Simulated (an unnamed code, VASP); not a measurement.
# MgAl4CrO8 in VASP and in the unnamed code

```
Cr Mg Al O
1.0
     0.00000    4.04030    4.04030
     4.04030    0.00000    4.04030
     4.04030    4.04030    0.00000
Cr Mg Al O
1 1 4 8
Direct
  0.00020 0.00278 0.99926
  0.25025 0.25260 0.24948
  0.62500 0.62755 0.62335
  0.12652 0.62656 0.62430
  0.62505 0.62749 0.12581
  0.62405 0.12897 0.62428
  0.38756 0.39001 0.39022
  0.42293 0.85436 0.86220
  0.38746 0.39003 0.83394
  0.85195 0.42531 0.86224
  0.83468 0.39341 0.38676
  0.86300 0.86540 0.85117
  0.39093 0.83711 0.38684
  0.86294 0.86540 0.42222
```

Alike in both runs: task single point; functional PBEsol; k mesh 4 × 4 × 4; occupations gaussian, width 0.05 eV; no spin polarisation; Hubbard terms Cr d U = 3.0 eV.

```csv
,VASP,unnamed code
version,VASP 6.6.1,unnamed code
potentials or method,"VASP PAW PBE potentials, release 64 (Cr_pv, Mg, Al, O)","scalar-relativistic, plane waves, PAW"
plane-wave cutoff (eV),600,420
valence electrons in the cell,74,84
```

The unnamed code gave:

* gap on the k mesh at the Fermi level (eV): 1.81
* least direct gap on the mesh (eV): 2.22
* pressure (GPa): 3.9
* traceless stress, the component that is largest in VASP (GPa): -2.13
* rms of the force components (eV/Å): 0.232

Task: What did VASP give for the same quantities?

Result: gap on the k mesh at the Fermi level (eV): 1.43; least direct gap on the mesh (eV): 1.78; pressure (GPa): 4.3; traceless stress, the component that is largest in VASP (GPa): -2.25; rms of the force components (eV/Å): 0.200.

VASP's potentials were made for PBE, not for PBEsol. The programs project onto different local orbitals, so the same U acts differently, and such runs can settle in different states. Atom by atom the forces differ by 0.043 eV/Å (rms over components). VASP's potentials hold 74 valence electrons a cell and the unnamed code's 84, so a difference there can come from the potentials and not from the codes.

Time and hardware:

- unnamed code: 5.5 s of wall time on 8 threads of an Arm Neoverse V2, started by `dft run input.yaml --threads 8 --pin off --max-ram 16384MiB --backend cpu --events-out ev --progress --plain --runs-dir out`.

Each run was timed once on a host shared with other jobs, which can slow it. A time includes anything else that the run computed. The unnamed code was a development build. These times show the scale of the cost.
